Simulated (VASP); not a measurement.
**Si (a cell with a defect): single point with PBE**

System: Si (a cell with a defect).

```
Si
1.0
     8.20514    0.00000    8.20514
     8.20514    8.20514    0.00000
     0.00000    8.20514    8.20514
Si
53
Cartesian
  3.1555 3.1555 3.1555
  6.8013 6.8013 4.0681
  9.7068 9.7068 4.0986
  6.8013 4.0681 6.8013
  9.5444 6.8160 6.8160
  12.2996 9.5681 6.8319
  9.7068 4.0986 9.7068
  12.2996 6.8319 9.5681
  15.0747 9.5888 9.5888
  4.0681 6.8013 6.8013
  6.8160 9.5444 6.8160
  9.5681 12.2996 6.8319
  6.8160 6.8160 9.5444
  9.5620 9.5620 9.5620
  12.2978 12.2978 9.5670
  9.5681 6.8319 12.2996
  12.2978 9.5670 12.2978
  15.0462 12.3102 12.3102
  4.0986 9.7068 9.7068
  6.8319 12.2996 9.5681
  9.5888 15.0747 9.5888
  6.8319 9.5681 12.2996
  9.5670 12.2978 12.2978
  12.3102 15.0462 12.3102
  9.5888 9.5888 15.0747
  12.3102 12.3102 15.0462
  15.0495 15.0495 15.0495
  5.3902 5.3902 2.7246
  8.2639 8.2639 2.7684
  5.3902 2.7246 5.3902
  8.1744 5.4513 5.4513
  10.9302 8.2059 5.4745
  8.2639 2.7684 8.2639
  10.9302 5.4745 8.2059
  13.7094 8.2205 8.2205
  2.7246 5.3902 5.3902
  5.4513 8.1744 5.4513
  8.2059 10.9302 5.4745
  5.4513 5.4513 8.1744
  8.1919 8.1919 8.1919
  10.9296 10.9296 8.2004
  8.2059 5.4745 10.9302
  10.9296 8.2004 10.9296
  13.6760 10.9449 10.9449
  2.7684 8.2639 8.2639
  5.4745 10.9302 8.2059
  8.2205 13.7094 8.2205
  5.4745 8.2059 10.9302
  8.2004 10.9296 10.9296
  10.9449 13.6760 10.9449
  8.2205 8.2205 13.7094
  10.9449 10.9449 13.6760
  13.6800 13.6800 13.6800
```

```
Program                : VASP 6.6.1
Task                   : single point
Functional             : PBE
Potentials or basis    : VASP PAW PBE potentials, release 64 (Si)
Cutoff                 : 520 eV
k mesh                 : 2 × 2 × 2
Occupations            : gaussian, width 0.02 eV
Spin                   : no spin polarisation
Dipole correction      : no
Charge                 : 2
Further INCAR settings : LREAL = Auto; ALGO = Normal; EDIFF = 1e-06; NBANDS = 138; NELECT = 210.0
```

The largest force is 0.610 eV/Å.

Forces in eV/Å, atoms in the order of the input:
```
Si  -0.352 -0.352 -0.352
Si   0.035  0.035  0.005
Si  -0.006 -0.006 -0.009
Si   0.035  0.005  0.035
Si   0.018  0.002  0.002
Si   0.002 -0.001  0.003
Si  -0.006 -0.009 -0.006
Si   0.002  0.003 -0.001
Si   0.006 -0.005 -0.005
Si   0.005  0.035  0.035
Si   0.002  0.018  0.002
Si  -0.001  0.002  0.003
Si   0.002  0.002  0.018
Si  -0.003 -0.003 -0.003
Si   0.010  0.010 -0.006
Si  -0.001  0.003  0.002
Si   0.010 -0.006  0.010
Si   0.015  0.004  0.004
Si  -0.009 -0.006 -0.006
Si   0.003  0.002 -0.001
Si  -0.005  0.006 -0.005
Si   0.003 -0.001  0.002
Si  -0.006  0.010  0.010
Si   0.004  0.015  0.004
Si  -0.005 -0.005  0.006
Si   0.004  0.004  0.015
Si   0.002  0.002  0.002
Si   0.078  0.078  0.001
Si   0.011  0.011  0.016
Si   0.078  0.001  0.078
Si   0.005  0.017  0.017
Si  -0.013  0.006  0.005
Si   0.011  0.016  0.011
Si  -0.013  0.005  0.006
Si   0.002  0.000  0.000
Si   0.001  0.078  0.078
Si   0.017  0.005  0.017
Si   0.006 -0.013  0.005
Si   0.017  0.017  0.005
Si   0.002  0.002  0.002
Si  -0.003 -0.003 -0.001
Si   0.006  0.005 -0.013
Si  -0.003 -0.001 -0.003
Si   0.011 -0.004 -0.004
Si   0.016  0.011  0.011
Si   0.005 -0.013  0.006
Si   0.000  0.002  0.000
Si   0.005  0.006 -0.013
Si  -0.001 -0.003 -0.003
Si  -0.004  0.011 -0.004
Si   0.000  0.000  0.002
Si  -0.004 -0.004  0.011
Si   0.007  0.007  0.007
```

Levels at points of the mesh, in eV from the Fermi level:
| k point | band 102 | band 103 | band 104 | band 105 | band 106 | band 107 | band 108 | band 109 |
| --- | --- | --- | --- | --- | --- | --- | --- | --- |
| (0.00, 0.00, 0.00) | -0.40 | 0.14 | 0.14 | 0.18 | 1.02 | 1.02 | 1.06 | 1.22 |
| (0.50, 0.00, 0.00) | -0.32 | -0.31 | -0.21 | -0.01 | -0.01 | 0.90 | 0.97 | 1.52 |
| (0.50, 0.50, 0.50) | -0.34 | -0.34 | -0.24 | 0.06 | 0.06 | 0.76 | 0.76 | 1.55 |
| (0.50, 0.50, 0.00) | -0.47 | -0.46 | -0.34 | -0.15 | -0.02 | 0.69 | 0.88 | 1.24 |

It took 2.4 min on 1 × NVIDIA H100 80GB with 1 thread of Intel(R) Xeon(R) Platinum 8481C CPU @ 2.70GHz (Sapphire Rapids), with other jobs on the host, peak memory 1.9 GiB.

Caveat: the cell carries a net charge on a neutralising background, which shifts energy and pressure; the cell is charged against a uniform background, so pressure and absolute levels hang on convention.
